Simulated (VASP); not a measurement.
# InP (I-4m2) in VASP: further runs, part 2 of 2

VASP 6.6.1. Earlier steps stand in the parts before.

### 3 Relaxation of the atoms, PBEsol (strained cell)

Input file INCAR:

```
SYSTEM = InP
  PREC = Accurate
  ENCUT = 450
  EDIFF = 1E-7
  ISMEAR = 0
  SIGMA = 0.02
  LREAL = .False.
  LASPH = .True.
  NELM = 120
  ALGO = Normal
  ISIF = 2
  LWAVE = .False.
  LCHARG = .False.
  GGA = PS
  IBRION = 2
  NSW = 60
  EDIFFG = -0.002
  GGA_COMPAT = .False.
  NELMIN = 4
```

Input file KPOINTS:

```
regular mesh
0
Gamma
  10 10 10
  0 0 0
```

Input file POSCAR:

```
InP
1.0
    0.0000000000      3.0332421439      2.8559646015
    3.0332421439      0.0000000000      2.8559646015
    3.0332421439      3.0332421439      0.0000000000
In P
1 1
Direct
    0.0000000000      0.0000000000      0.0000000000
    0.2500000000      0.2500000000      0.2500000000
```

Potentials or basis: VASP PAW PBE potentials, release 64 (In_d, P).

Started as:

```console
> cat potpaw_PBE.64/In_d/POTCAR potpaw_PBE.64/P/POTCAR > POTCAR
> mpirun -np 1 vasp_std > vasp.out
```

OUTCAR:

```text
SYSTEM = InP
   PREC = Accurate
   ENCUT = 450
   EDIFF = 1E-7
   ISMEAR = 0
   LREAL = .False.
   LASPH = .True.
   NELM = 120
   ISIF = 2
   GGA = PS
   IBRION = 2
   NSW = 60
   EDIFFG = -0.002
   NELMIN = 4

 ion  position               nearest neighbor table
   1  0.000  0.000  0.000-   2 2.58   2 2.58   2 2.58   2 2.58
   2  0.250  0.250  0.250-   1 2.58   1 2.58   1 2.58   1 2.58

  LATTYP: Found a body centered tetragonal cell.
 ALAT       =     4.2896521779
 C/A-ratio  =     1.3315599881

  Lattice vectors:

 A1 = (   0.0000000000,  -3.0332421439,  -2.8559646015)
 A2 = (   0.0000000000,   3.0332421439,  -2.8559646015)
 A3 = (   3.0332421439,   0.0000000000,   2.8559646015)

Analysis of symmetry for initial positions (statically):
=====================================================================
 Subroutine PRICEL returns:
 Original cell was already a primitive cell.

 Routine SETGRP: Setting up the symmetry group for a
 body centered tetragonal supercell.

 Subroutine GETGRP returns: Found  8 space group operations
 (whereof  8 operations were pure point group operations)
 out of a pool of 16 trial point group operations.

The static configuration has the point symmetry D_2d.

Analysis of symmetry for dynamics (positions and initial velocities):
=====================================================================
 Subroutine PRICEL returns:
 Original cell was already a primitive cell.

 Routine SETGRP: Setting up the symmetry group for a
 body centered tetragonal supercell.

 Subroutine GETGRP returns: Found  8 space group operations
 (whereof  8 operations were pure point group operations)
 out of a pool of 16 trial point group operations.

The dynamic configuration has the point symmetry D_2d.

[... 123 lines left out ...]
   GGA     = PS    functional components
   LHFCALC =     F    Hartree Fock is set to
   AEXX    =    0.0000 exact exchange contribution
   IVDW    =     0    specifies the selected vdW correction
   LEPSILON=     F    determine dielectric tensor
   LRPA    =     F    only Hartree local field effects (RPA)
 conjugate gradient relaxation of ions
 non-spin polarized calculation
 Gauss-broadening in eV      SIGMA  =   0.02
  energy-cutoff  :      450.00
  volume of cell :       52.55
 maximum number of plane-waves:      1158
 NGX is ok and might be reduce to    30

 number of electron      17.9999996 magnetization

 Free energy of the ion-electron system (eV)
  ---------------------------------------------------
  ext. energy  EPLUGINS =         0.00000000
  ---------------------------------------------------
  free energy    TOTEN  =        -9.12949258 eV

  energy without entropy =       -9.12949258  energy(sigma->0) =       -9.12949258

 E-fermi :   4.8708     XC(G=0):  -9.2941

 val. band max:        4.7942506117   @ k =   0.0000   0.0000   0.0000
 cond. band min:       4.9960835186   @ k =   0.0000   0.0000   0.0000
 fundamental gap:      0.2018329068
 Fermi energy:         4.8708445615

 k-point     1 :       0.0000    0.0000    0.0000
  band No.  band energies     occupation
      1      -9.4456      2.00000
      2      -9.4456      2.00000
      3      -9.4224      2.00000
      4      -9.3105      2.00000
      5      -9.3016      2.00000
      6      -6.6208      2.00000
      7       4.5437      2.00000
      8       4.5437      2.00000
      9       4.7943      2.00000
     10       4.9961      0.00000
     11       8.6032      0.00000
     12       8.6980      0.00000
     13       8.6980      0.00000
[... 354 lines left out ...]
  band No.  band energies     occupation
      1      -9.5656      2.00000
      2      -9.3739      2.00000
      3      -9.3723      2.00000
      4      -9.3473      2.00000
      5      -9.2722      2.00000
      6      -4.9625      2.00000
      7       0.1251      2.00000
      8       2.4311      2.00000
      9       2.6139      2.00000
     10       6.5416      0.00000
     11       7.3801      0.00000
     12      11.3509      0.00000
     13      11.8346      0.00000

 [... further k-points ...]

------------------------ aborting loop because EDIFF is reached ----------------------------------------

  FORCE on cell =-STRESS in cart. coord.  units (eV):
  Direction    XX          YY          ZZ          XY          YZ          ZX
  --------------------------------------------------------------------------------------
  -------------------------------------------------------------------------------------
  Total       -0.9623191     -0.9623191     -0.2104627      0.0000000      0.0000000      0.0000000
  in kB      -29.3381487    -29.3381487     -6.4163616      0.0000000      0.0000000      0.0000000
  external PRESSURE =     -21.6975530 kB  Pullay stress =       0.0000000 kB

 VOLUME and BASIS-vectors are now :
 -----------------------------------------------------------------------------
  energy-cutoff  :      450.00
  volume of cell :       52.55
      direct lattice vectors                 reciprocal lattice vectors
     0.000000000  3.033242144  2.855964602    -0.164840120  0.164840120  0.175072198
     3.033242144  0.000000000  2.855964602     0.164840120 -0.164840120  0.175072198
     3.033242144  3.033242144  0.000000000     0.164840120  0.164840120 -0.175072198

 POSITION                                       TOTAL-FORCE (eV/Angst)
 -----------------------------------------------------------------------------------
      0.00000      0.00000      0.00000        -0.000000     -0.000000     -0.000000
      1.51662      1.51662      1.42798         0.000000      0.000000      0.000000
 -----------------------------------------------------------------------------------
    total drift:                                0.000000      0.000000     -0.000001

  FREE ENERGIE OF THE ION-ELECTRON SYSTEM (eV)
  ---------------------------------------------------
  free  energy   TOTEN  =        -9.1294925822 eV

  energy  without entropy=       -9.1294925822  energy(sigma->0) =       -9.12949258

 reached required accuracy - stopping structural energy minimisation
```

OSZICAR:

```text
N       E                     dE             d eps       ncg     rms          rms(c)
DAV:   1     0.107027633180E+03    0.10703E+03   -0.79163E+03  2657   0.137E+03
DAV:   2    -0.161697446850E+01   -0.10864E+03   -0.10531E+03  2752   0.310E+02
DAV:   3    -0.930333224197E+01   -0.76864E+01   -0.76169E+01  3492   0.879E+01
DAV:   4    -0.950742601504E+01   -0.20409E+00   -0.20398E+00  3196   0.161E+01
DAV:   5    -0.951604189653E+01   -0.86159E-02   -0.86156E-02  3881   0.283E+00    0.509E+00
DAV:   6    -0.916123549930E+01    0.35481E+00   -0.68952E-01  3927   0.156E+01    0.302E+00
DAV:   7    -0.913198590789E+01    0.29250E-01   -0.15715E-01  3661   0.379E+00    0.106E+00
DAV:   8    -0.912926515397E+01    0.27208E-02   -0.13796E-02  3451   0.165E+00    0.305E-01
DAV:   9    -0.912944843323E+01   -0.18328E-03   -0.16508E-03  3426   0.621E-01    0.159E-01
DAV:  10    -0.912946727656E+01   -0.18843E-04   -0.15632E-04  3294   0.107E-01    0.103E-01
DAV:  11    -0.912949108111E+01   -0.23805E-04   -0.27312E-05  3093   0.480E-02    0.225E-02
DAV:  12    -0.912949261548E+01   -0.15344E-05   -0.14423E-05  3521   0.776E-02    0.149E-02
DAV:  13    -0.912949258224E+01    0.33236E-07   -0.97308E-07  3466   0.105E-02
   1 F= -.91294926E+01 E0= -.91294926E+01  d E =-.912949E+01
```

Run time: 1.7 min. Hardware: 1 thread of Intel Xeon 8259CL, shared host; peak memory 0.21 GiB.

What came out:

```yaml
Free_energy: -9.1295 eV
Pressure_after_relaxing: -2.2 GPa
Band_gap_on_the_k_mesh: 0.20 eV
```

Final structure:
```yaml
crystal:
  lattice:
    - [0.00000, 3.03324, 2.85596]
    - [3.03324, 0.00000, 2.85596]
    - [3.03324, 3.03324, 0.00000]
  atoms:
    - { symbol: In, position: [0.00000, 0.00000, 0.00000] }
    - { symbol: P, position: [0.25000, 0.25000, 0.25000] }
```

Levels at points of the mesh, in eV from the valence-band top:
```tsv
k point	band 6	band 7	band 8	band 9	band 10	band 11	band 12	band 13
(0.00, 0.00, 0.00)	-11.42	-0.25	-0.25	0.00	0.20	3.81	3.90	3.90
(0.50, 0.00, 0.00)	-9.81	-5.73	-1.27	-0.91	1.09	4.37	4.82	6.72
(0.50, 0.50, 0.00)	-9.07	-5.55	-2.58	-2.58	1.35	1.65	9.01	9.04
(0.50, 0.00, 0.50)	-9.26	-5.91	-2.27	-2.24	1.65	2.18	8.45	8.78
```

Caveat: the cell differs from its parent crystal (strained cell); semilocal functionals underestimate gaps, and a narrow one can read as zero; the PAW data sets were made with another functional, which shifts forces and pressure a little; spin-orbit coupling is left out, which moves the levels of the heavy elements.
